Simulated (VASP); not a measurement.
# ZnS (F-43m) in VASP: further runs, part 2 of 2

VASP 6.6.1.

## Step 3: Elastic constants, PBEsol

This run uses another cell than the first one, of 18.35 Å³/atom.

INCAR reads:

```
SYSTEM = ZnS
ALGO = Normal ; EDIFF = 1E-8
ENCUT = 600 ; GGA = PS
IBRION = 6 ; ISIF = 3
ISMEAR = 0 ; LASPH = .True.
LCHARG = .False. ; LREAL = .False.
LWAVE = .False. ; NBANDS = 16
NELM = 80 ; NFREE = 2
NSW = 1 ; POTIM = 0.015
PREC = Accurate ; SIGMA = 0.01
```

KPOINTS reads:

```
k-points
0
Gamma
  8 8 8
  0 0 0
```

POSCAR reads:

```
ZnS
1.0
    0.0000000000      2.6377583027      2.6377583027
    2.6377583027      0.0000000000      2.6377583027
    2.6377583027      2.6377583027      0.0000000000
Zn S
1 1
Direct
    0.7500000000      0.7500000000      0.7500000000
    0.0000000000      0.0000000000      0.0000000000
```

Potentials or basis: VASP PAW PBE potentials, release 64 (Zn, S).

On the command line:

```console
cat potpaw_PBE.64/Zn/POTCAR potpaw_PBE.64/S/POTCAR > POTCAR
mpirun -np 1 vasp_std > vasp.out
```

OUTCAR:

```text
SYSTEM = ZnS
   EDIFF = 1E-8
   ENCUT = 600
   GGA = PS
   IBRION = 6
   ISIF = 3
   ISMEAR = 0
   LASPH = .True.
   LREAL = .False.
   NELM = 80
   NFREE = 2
   NSW = 1
   POTIM = 0.015
   PREC = Accurate

 ion  position               nearest neighbor table
   1  0.750  0.750  0.750-   2 2.28   2 2.28   2 2.28   2 2.28
   2  0.000  0.000  0.000-   1 2.28   1 2.28   1 2.28   1 2.28

  LATTYP: Found a face centered cubic cell.
 ALAT       =     5.2755166054

  Lattice vectors:

 A1 = (   0.0000000000,   2.6377583027,   2.6377583027)
 A2 = (   2.6377583027,   0.0000000000,   2.6377583027)
 A3 = (   2.6377583027,   2.6377583027,   0.0000000000)

Analysis of symmetry for initial positions (statically):
=====================================================================
 Subroutine PRICEL returns:
 Original cell was already a primitive cell.

 Routine SETGRP: Setting up the symmetry group for a
 face centered cubic supercell.

 Subroutine GETGRP returns: Found 24 space group operations
 (whereof 24 operations were pure point group operations)
 out of a pool of 48 trial point group operations.

The static configuration has the point symmetry T_d .

Analysis of symmetry for dynamics (positions and initial velocities):
[... 823 lines left out ...]
  -------------------------------------------------------------------------------------
  Total        0.9678129      0.9704577      0.9704577      0.0000000      0.1204019      0.0000000
  in kB       42.2441888     42.3596343     42.3596343      0.0000000      5.2554378      0.0000000
  external PRESSURE =      42.3211525 kB  Pullay stress =       0.0000000 kB
[... 17 lines left out ...]
  FREE ENERGIE OF THE ION-ELECTRON SYSTEM (eV)
  ---------------------------------------------------
  free  energy   TOTEN  =        -7.5647073121 eV

  energy  without entropy=       -7.5647073121  energy(sigma->0) =       -7.56470731

 INTERNAL STRAIN TENSORS FROM STRAINED CELLS
 ============================================

 INTERNAL STRAIN TENSOR FOR ION    1 for displacements in x,y,z  (eV/Angst):
          X           Y           Z          XY          YZ          ZX
  --------------------------------------------------------------------------------
  x    -0.00000    -0.00000    -0.00000    -0.00000     8.01177     0.00000
  y     0.00000    -0.00000    -0.00000    -0.00000     0.00000     8.01215
  z     0.00000    -0.00000    -0.00000     8.01205    -0.00000     0.00000

 INTERNAL STRAIN TENSORS FROM DISPLACED ATOMS
 ============================================

 INTERNAL STRAIN TENSOR FOR ION    1 for displacements in x,y,z  (eV/Angst):
          X           Y           Z          XY          YZ          ZX
  --------------------------------------------------------------------------------
  x     0.00000    -0.00000    -0.00000     0.00000     8.01051     0.00000
  y    -0.00000     0.00000    -0.00000     0.00000     0.00000     8.01051
  z    -0.00000    -0.00000     0.00000     8.01051     0.00000     0.00000

 INTERNAL STRAIN TENSOR FOR ION    2 for displacements in x,y,z  (eV/Angst):
          X           Y           Z          XY          YZ          ZX
  --------------------------------------------------------------------------------
  x    -0.00000    -0.00000    -0.00000     0.00000    -8.01740     0.00000
  y    -0.00000    -0.00000    -0.00000     0.00000     0.00000    -8.01740
  z    -0.00000    -0.00000    -0.00000    -8.01740     0.00000     0.00000

 Eigenvectors and eigenvalues of the dynamical matrix
 ----------------------------------------------------

   1 f  =    9.048368 THz    56.852570 2PiTHz  301.821055 cm-1    37.421025 meV
             X         Y         Z           dx          dy          dz
      3.956637  3.956637  3.956637    -0.572395    0.000000    0.000000
      0.000000  0.000000  0.000000     0.819978    0.000000    0.000000
[... 21 lines left out ...]
   6 f/i=    0.013429 THz     0.084379 2PiTHz    0.447952 cm-1     0.055539 meV
             X         Y         Z           dx          dy          dz
      3.956637  3.956637  3.956637     0.000000    0.000000    0.819978
      0.000000  0.000000  0.000000     0.000000    0.000000    0.572395

--------------------------------------------------------------------------------------------------------

 ELASTIC MODULI CONTR FROM IONIC RELAXATION (kBar)
 Direction    XX          YY          ZZ          XY          YZ          ZX
 --------------------------------------------------------------------------------
 XX          -0.0000     -0.0000     -0.0000      0.0000     -0.0000      0.0000
 YY          -0.0000     -0.0000     -0.0000      0.0000      0.0000     -0.0000
 ZZ          -0.0000     -0.0000     -0.0000     -0.0000      0.0000      0.0000
 XY           0.0000      0.0000     -0.0000   -389.3600     -0.0000      0.0000
 YZ          -0.0000      0.0000      0.0000     -0.0000   -389.3600      0.0000
 ZX           0.0000     -0.0000      0.0000      0.0000      0.0000   -389.3600
 --------------------------------------------------------------------------------

 TOTAL ELASTIC MODULI (kBar)
 Direction    XX          YY          ZZ          XY          YZ          ZX
 --------------------------------------------------------------------------------
 XX        1191.8185    794.8318    794.8318      0.0000     -0.0000      0.0000
 YY         794.8318   1191.8185    794.8318     -0.0000     -0.0000      0.0000
 ZZ         794.8318    794.8318   1191.8185     -0.0000     -0.0000      0.0000
 XY           0.0000     -0.0000     -0.0000    482.1590     -0.0000      0.0000
 YZ          -0.0000     -0.0000     -0.0000     -0.0000    482.1590      0.0000
 ZX           0.0000      0.0000      0.0000      0.0000      0.0000    482.1590
 --------------------------------------------------------------------------------
```

OSZICAR:

```text
N       E                     dE             d eps       ncg     rms          rms(c)
DAV:   1     0.854287609554E+02    0.85429E+02   -0.92574E+03   928   0.149E+03
DAV:   2    -0.219859542712E+01   -0.87627E+02   -0.81860E+02  1040   0.279E+02
[... 205 lines left out ...]
DAV:   2    -0.756484803653E+01   -0.40284E-02   -0.42904E-02  3728   0.137E+00    0.122E-01
DAV:   3    -0.756472591604E+01    0.12212E-03   -0.33764E-04  3744   0.164E-01    0.643E-02
DAV:   4    -0.756470775206E+01    0.18164E-04   -0.12485E-04  3656   0.843E-02    0.158E-02
DAV:   5    -0.756470724913E+01    0.50293E-06   -0.28259E-05  3448   0.414E-02    0.150E-02
DAV:   6    -0.756470733007E+01   -0.80937E-07   -0.13813E-06  3856   0.944E-03    0.854E-03
DAV:   7    -0.756470731488E+01    0.15193E-07   -0.14197E-07  3784   0.371E-03    0.739E-04
DAV:   8    -0.756470731206E+01    0.28131E-08   -0.22262E-08  3416   0.133E-03
  17 F= -.75647073E+01 E0= -.75647073E+01  d E =-.415821E-40
```

It took 8.5 min on 1 thread of AMD EPYC 9R45 (Zen 5), shared host; peak memory 0.29 GiB.

Results:

| Quantity | Value |
| --- | --- |
| Elastic constants C11, C12, C44 | 123, 84, 48 GPa |
| Voigt bulk modulus | 97 GPa |
| Highest phonon frequency at Γ, LO-TO splitting left out | 302 cm⁻¹ |

Phonon frequencies in cm⁻¹ (negative: imaginary):
```tsv
q point	frequencies
(0.000, 0.000, 0.000)	0 0 0 302 302 302
```

Elastic tensor in Voigt notation (GPa, in the Cartesian axes of the cell as first typed):
```
123  84  84   0   0   0
 84 123  84   0   0   0
 84  84 123   0   0   0
  0   0   0  48   0   0
  0   0   0   0  48   0
  0   0   0   0   0  48
```

Clamped-ion elastic tensor (GPa):
```
123  84  84   0   0   0
 84 123  84   0   0   0
 84  84 123   0   0   0
  0   0   0  87   0   0
  0   0   0   0  87   0
  0   0   0   0   0  87
```

Pressure term: the cell is under a pressure of 4.2 GPa, the mean of the first three numbers on OUTCAR's first "in kB" line. That line isn't among those quoted here. With IBRION = 6, VASP's tables follow a convention in which the nine constants of the upper-left block (C11, C12, …, C33) lack the cell's pressure, while stability, moduli and sound speeds follow from the slopes of stress against strain, which include it. So 4.2 GPa was added to those nine, and the others, such as C44, are unchanged. That makes C11 123 GPa in place of 119, and the Voigt bulk modulus 97 GPa in place of 93. The table in the OUTCAR excerpt is as VASP printed it.

Caveat: the cell is under stress, which shifts elastic constants; the PAW data sets were made with another functional, which shifts forces and pressure a little.

## Step 4: Elastic constants, PBEsol

This run uses another cell than the first one, of 18.75 Å³/atom.

INCAR reads:

```
SYSTEM = ZnS
ALGO = Normal
EDIFF = 1E-8
ENCUT = 600
GGA = PS
IBRION = 6
ISIF = 3
ISMEAR = 0
LASPH = .True.
LCHARG = .False.
LREAL = .False.
LWAVE = .False.
NBANDS = 16
NELM = 100
NFREE = 2
NSW = 1
POTIM = 0.015
PREC = Accurate
SIGMA = 0.01
```

KPOINTS is that of step 3.

POSCAR reads:

```
ZnS
1.0
    0.0000000000      2.6565693268      2.6565693268
    2.6565693268      0.0000000000      2.6565693268
    2.6565693268      2.6565693268      0.0000000000
Zn S
1 1
Direct
    0.7500000000      0.7500000000      0.7500000000
    0.0000000000      0.0000000000      0.0000000000
```

On the command line:

```console
cat potpaw_PBE.64/Zn/POTCAR potpaw_PBE.64/S/POTCAR > POTCAR
mpirun -np 1 vasp_std > vasp.out
```

Wall time 8.2 min (1 thread of AMD EPYC 9R45 (Zen 5), shared host); peak memory 0.3 GiB.

It converged, with:

- Elastic constants C11, C12, C44: 116, 75, 48 GPa
- Voigt bulk modulus: 89 GPa
- Highest phonon frequency at Γ, LO-TO splitting left out: 291 cm⁻¹

Phonon frequencies in cm⁻¹ (negative: imaginary):
| q point | frequencies |
| --- | --- |
| (0.000, 0.000, 0.000) | 0 0 0 291 291 291 |

Elastic tensor in Voigt notation (GPa, in the Cartesian axes of the cell as first typed):
```
116  75  75   0   0   0
 75 116  75   0   0   0
 75  75 116   0   0   0
  0   0   0  48   0   0
  0   0   0   0  48   0
  0   0   0   0   0  48
```

Clamped-ion elastic tensor (GPa):
```
116  75  75   0   0   0
 75 116  75   0   0   0
 75  75 116   0   0   0
  0   0   0  81   0   0
  0   0   0   0  81   0
  0   0   0   0   0  81
```

Pressure term: here the cell is under a pressure of 2.2 GPa, so 2.2 GPa was added to the nine constants of the upper-left block (C11, C12, …, C33). That makes C11 116 GPa in place of 114, and the Voigt bulk modulus 89 GPa in place of 86.

Caveat: the cell is under stress, which shifts elastic constants; the PAW data sets were made with another functional, which shifts forces and pressure a little.
